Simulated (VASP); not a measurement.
A run of VASP 6.6.1 is set up as follows.

File INCAR:

```
PREC     = Accurate       # precision mode
ENCUT    = 750            # plane-wave cutoff, eV
EDIFF    = 1E-6           # SCF threshold, eV
ISMEAR   = 0              # smearing method
SIGMA    = 0.2            # smearing width, eV
LREAL    = F              # projectors in reciprocal space
LASPH    = T              # aspherical terms in the spheres
NELM     = 120            # most SCF steps
ALGO     = Normal         # electronic algorithm
ISIF     = 2              # what is computed and relaxed
LWAVE    = F              # write WAVECAR
LCHARG   = T              # write CHGCAR
GGA      = PE             # functional
LELF     = T              # ELF
LVHAR    = T            
NBANDS   = 26             # bands
GGA_COMPAT= F
```

Contents of KPOINTS:

```
regular mesh
0
Gamma
  4 4 3
```

Contents of POSCAR:

```
Li3Si2N3
1.0
    5.6224248228      0.0000000000      0.0000000000
   -2.8112124114      4.8691627274      0.0000000000
    0.0000000000      0.0000000000      2.7460324827
Li Si N
3 2 3
Direct
    0.8538479839      0.1461520161      0.0000000000
    0.8538479839      0.7076959678      0.0000000000
    0.2923040322      0.1461520161      0.0000000000
    0.6666666667      0.3333333333      0.5000000000
    0.3333333333      0.6666666667      0.0000000000
    0.4831058710      0.5168941290      0.5000000000
    0.4831058710     -0.0337882580      0.5000000000
    1.0337882580      0.5168941290      0.5000000000
```

Potentials or basis: VASP PAW PBE potentials, release 64 (Li_sv, Si, N).

Launch:

```bash
$ cat potpaw_PBE.64/Li_sv/POTCAR potpaw_PBE.64/Si/POTCAR potpaw_PBE.64/N/POTCAR > POTCAR
$ mpirun -np 1 vasp_std > vasp.out
```

Task: Predict the pressure.

Result: -0.3 GPa.

Task: Predict the band gap on the k mesh.

Result: Zero (bands 16 and 17 overlap by 0.57 eV).

Task: Predict the largest force.

Result: 0.022 eV/Å.

Forces in eV/Å, atoms in the order of the input:
```
Li   0.014 -0.008  0.000
Li   0.000  0.016  0.000
Li  -0.014 -0.008  0.000
Si   0.000  0.000  0.000
Si   0.000  0.000  0.000
N   -0.019  0.011  0.000
N    0.000 -0.022  0.000
N    0.019  0.011  0.000
```

Caveat: the k points lie up to 0.76 Å⁻¹ apart, too coarse for converged energies and pressures of a metal.

Run time: the PBE single point behind this (8 atoms in its input) needed 30 s on one MPI rank of Intel Xeon (Emerald Rapids). The host was shared with other jobs, which can slow a run.
